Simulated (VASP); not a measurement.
Here is a VASP 6.6.1 calculation.

File INCAR:

```
SYSTEM = Ga2As
  ALGO = Fast
  EDIFF = 1E-7
  ENCUT = 520
  GGA = PE
  ISIF = 2
  ISMEAR = 0
  LASPH = .TRUE.
  LCHARG = .FALSE.
  LREAL = .FALSE.
  LWAVE = .FALSE.
  NBANDS = 40
  NELM = 60
  PREC = Accurate
  SIGMA = 0.1
```

Contents of KPOINTS:

```
k-points
0
G
  10 10 6
  0 0 0
```

Contents of POSCAR:

```
Ga2As
1.0
    3.1504449863     -2.5661065573      0.0060887143
    3.1504449863      2.5661065573      0.0060887143
   -2.4960272030      0.0000000000      7.6120608085
Ga As
4 2
Direct
    0.7092676910      0.7092676910      0.8555835465
    0.7213270103      0.7213270103      0.4639452588
    0.2907323090      0.2907323090      0.1444164535
    0.2786729897      0.2786729897      0.5360547412
    0.9029914024      0.9029914024      0.2026649199
    0.0970085976      0.0970085976      0.7973350801
```

Potentials or basis: VASP PAW PBE potentials, release 64 (Ga_d, As).

Run with:

```console
$ cat potpaw_PBE.64/Ga_d/POTCAR potpaw_PBE.64/As/POTCAR > POTCAR
$ mpirun -np 1 vasp_std > vasp.out
```

Problem. Predict the band gap on the k mesh.

Solution. Zero (bands 31 and 32 overlap by 3.42 eV).

Problem. Estimate the largest force.

Solution. 0.008 eV/Å.

Problem. Predict the pressure.

Solution. 0.1 GPa.

Forces on the atoms (eV/Å):
```
Ga  -0.008  0.000 -0.001
Ga  -0.006  0.000  0.002
Ga   0.008  0.000  0.001
Ga   0.006  0.000 -0.002
As   0.000  0.000  0.003
As   0.000  0.000 -0.003
```

The PBE single point behind this (6 atoms in its input) took 5.9 min on one MPI rank of AMD EPYC 9R45 (Zen 5). The host was shared with other jobs, which can slow a run.
